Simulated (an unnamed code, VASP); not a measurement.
# MgSe: VASP beside the unnamed code

```
Mg Se
1.0
     0.00000    2.93885    3.01004
     2.93885    0.00000    3.01004
     2.93885    2.93885    0.00000
Mg Se
1 1
Direct
  0.00000 0.00000 0.00000
  0.25000 0.25000 0.25000
```

Change from the starting cell: strained cell.

Alike in both runs: functional PBEsol; k mesh 6 × 6 × 6; occupations gaussian, width 0.02 eV; no spin polarisation.

The unnamed code relaxed the structure, and its values are those at the end. VASP's run is a single point on that final structure, the one shown.

|  | VASP | unnamed code |
| --- | --- | --- |
| version | VASP 6.6.1 | unnamed code |
| potentials or method | VASP PAW PBE potentials, release 64 (Mg, Se), cutoff 600 eV | scalar-relativistic, plane waves, PAW |
| valence electrons in the cell | 8 | 26 |

```tsv
	VASP	unnamed code	unnamed code less VASP
gap on the k mesh at the Fermi level (eV)	2.52	2.52	-0.003
least direct gap on the mesh (eV)	2.52	2.52	-0.003
pressure (GPa)	0.3	0.3	-0.01
```

VASP's potentials were made for PBE, not for PBEsol, and the unnamed code warns of the same on its side. VASP's potentials hold 8 valence electrons a cell and the unnamed code's 26, so a difference there can come from the potentials and not from the codes. The unnamed code's warnings: stress scf threshold loose.

How long it took:

- unnamed code: 3.5 s of wall time on 3 threads of an Intel Xeon at 2.6 GHz (Ice Lake), started by `dft run input.yaml --threads 3 --pin off --max-ram 6144MiB --backend cpu --events-out ev --progress --plain --runs-dir out`.

Each run was timed once on a shared host, so it is rough. The unnamed code's time covers its whole relaxation. The unnamed code was a development build.
